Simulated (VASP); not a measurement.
A run of VASP 6.6.1 is set up as follows.

The input INCAR:

```
SYSTEM = TiO2
  PREC = Accurate
  ENCUT = 520
  EDIFF = 1E-7
  ISMEAR = -1
  SIGMA = 0.02
  LREAL = Auto
  LASPH = .True.
  NELM = 100
  ALGO = Normal
  ISIF = 2
  LWAVE = .False.
  LCHARG = .True.
  GGA = PE
  LELF = .True.
  LVHAR = .True.
  NBANDS = 114
```

File KPOINTS:

```
regular mesh
0
Gamma
  5 3 5
  0 0 0
```

File POSCAR:

```
TiO2
1.0
    5.1450000000      0.0000000000      0.0000000000
    0.0000000000      9.1850000000      0.0000000000
    0.0000000000      0.0000000000      5.5014700000
Ti O
8 16
Direct
    0.1386099788      0.1289719745      0.9064515707
    0.6386099788      0.3710280255      0.0935484293
    0.8613900212      0.6289719745      0.5935484293
    0.3613900212      0.8710280255      0.4064515707
    0.8613900212      0.8710280255      0.0935484293
    0.3613900212      0.6289719745      0.9064515707
    0.1386099788      0.3710280255      0.4064515707
    0.6386099788      0.1289719745      0.5935484293
    0.4641109138      0.2301735701      0.8910859037
    0.9641109138      0.2698264299      0.1089140963
    0.5358890862      0.7301735701      0.6089140963
    0.0358890862      0.7698264299      0.3910859037
    0.5358890862      0.7698264299      0.1089140963
    0.0358890862      0.7301735701      0.8910859037
    0.4641109138      0.2698264299      0.3910859037
    0.9641109138      0.2301735701      0.6089140963
    0.8153089988      0.0097409449      0.8518554680
    0.3153089988      0.4902590551      0.1481445320
    0.1846910012      0.5097409449      0.6481445320
    0.6846910012      0.9902590551      0.3518554680
    0.1846910012      0.9902590551      0.1481445320
    0.6846910012      0.5097409449      0.8518554680
    0.8153089988      0.4902590551      0.3518554680
    0.3153089988      0.0097409449      0.6481445320
```

Potentials or basis: VASP PAW PBE potentials, release 64 (Ti_sv, O).

Command:

```sh
$ cat potpaw_PBE.64/Ti_sv/POTCAR potpaw_PBE.64/O/POTCAR > POTCAR
$ mpirun -np 1 vasp_std > vasp.out
```

Problem. What does it give for the band gap on the k mesh?

Solution. 2.36 eV.

Problem. What does it give for the largest force?

Solution. 0.051 eV/Å.

Problem. What does it give for the pressure?

Solution. 3.3 GPa.

Forces in eV/Å, atoms in the order of the input:
```
Ti  -0.003  0.023 -0.030
Ti  -0.003 -0.023  0.030
Ti   0.003  0.023  0.030
Ti   0.003 -0.023 -0.030
Ti   0.003 -0.023  0.030
Ti   0.003  0.023 -0.030
Ti  -0.003 -0.023 -0.030
Ti  -0.003  0.023  0.030
O    0.022  0.003 -0.012
O    0.022 -0.003  0.012
O   -0.022  0.003  0.012
O   -0.022 -0.003 -0.012
O   -0.022 -0.003  0.012
O   -0.022  0.003 -0.012
O    0.022 -0.003 -0.012
O    0.022  0.003  0.012
O   -0.025  0.020 -0.039
O   -0.025 -0.020  0.039
O    0.025  0.020  0.039
O    0.025 -0.020 -0.039
O    0.025 -0.020  0.039
O    0.025  0.020 -0.039
O   -0.025 -0.020 -0.039
O   -0.025  0.020  0.039
```

Caveat: the cell differs from its parent crystal (z stretched by +1 %, then relaxed in part); the cell stands under pressure. A k mesh can miss the band edges.

Timing: the PBE single point behind this (24 atoms in its input) took 23 min of wall time on one MPI rank of Intel Xeon 8481C. The host was shared with other jobs, which can slow a run.
